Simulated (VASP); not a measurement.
Set up this calculation in VASP 6.6.1, as the native input.

```
Task                   : single point
Functional             : r2SCAN
Dispersion             : D3(BJ)
Potentials or basis    : VASP PAW PBE potentials, release 64 (Pb_d, S)
Cutoff                 : 550 eV
k mesh                 : 7 × 7 × 7
Occupations            : methfessel-paxton, width 0.1 eV
Spin                   : no spin polarisation
Dipole correction      : no
Further INCAR settings : ALGO = Normal; EDIFF = 1e-06; NBANDS = 17
```

PbS:

```
Pb S
1.0
     0.00000    2.96575    2.96575
     2.96575    0.00000    2.96575
     2.96575    2.96575    0.00000
Pb S
1 1
Direct
  0.00000 0.00000 0.00000
  0.50000 0.50000 0.50000
```

The input as run:

POSCAR

```
PbS
1.0
    0.0000000000      2.9657500000      2.9657500000
    2.9657500000      0.0000000000      2.9657500000
    2.9657500000      2.9657500000      0.0000000000
Pb S
1 1
Direct
    0.0000000000      0.0000000000      0.0000000000
    0.5000000000      0.5000000000      0.5000000000
```

INCAR.step1

```
PREC     = Accurate       # precision mode
ENCUT    = 550            # plane-wave cutoff, eV
ISMEAR   = 1              # smearing method
SIGMA    = 0.1            # smearing width, eV
LREAL    = F              # projectors in reciprocal space
LASPH    = T              # aspherical terms in the spheres
NELM     = 120            # most SCF steps
NBANDS   = 17             # bands
GGA      = PE             # functional
ALGO     = Normal         # electronic algorithm
EDIFF    = 1E-5           # SCF threshold, eV
LWAVE    = T              # write WAVECAR
LCHARG   = F              # write CHGCAR
GGA_COMPAT= F
```

INCAR.step2

```
PREC     = Accurate       # precision mode
ENCUT    = 550            # plane-wave cutoff, eV
EDIFF    = 1E-6           # SCF threshold, eV
ISMEAR   = 1              # smearing method
SIGMA    = 0.1            # smearing width, eV
LREAL    = F              # projectors in reciprocal space
LASPH    = T              # aspherical terms in the spheres
NELM     = 120            # most SCF steps
ALGO     = Normal         # electronic algorithm
ISIF     = 2              # what is computed and relaxed
LWAVE    = F              # write WAVECAR
LCHARG   = T              # write CHGCAR
METAGGA  = R2SCAN         # meta-GGA
LMIXTAU  = T            
IVDW     = 12             # dispersion correction
VDW_S6   = 1.0          
VDW_S8   = 0.78981345   
VDW_A1   = 0.49484001   
VDW_A2   = 5.73083694   
LELF     = T              # ELF
LVHAR    = T            
NBANDS   = 17             # bands
ISTART   = 1            
GGA_COMPAT= F
```

KPOINTS

```
Automatic mesh
0
Gamma
  7 7 7
```

Potentials or basis: VASP PAW PBE potentials, release 64 (Pb_d, S).

Command:

```sh
$ cat potpaw_PBE.64/Pb_d/POTCAR potpaw_PBE.64/S/POTCAR > POTCAR
$ cp INCAR.step1 INCAR
$ mpirun -np 1 vasp_std > vasp.out
$ cp INCAR.step2 INCAR
$ mpirun -np 1 vasp_std > vasp.out
```

Results of the run:

```
Pressure                   : 0.2 GPa
Dispersion energy per atom : -0.164 eV
```

Caveat: the PAW data sets were made with another functional, which shifts forces and pressure a little.

Run time: 76 s on 1 thread of Intel Xeon 8481C, on a shared host, peak memory 0.2 GiB.
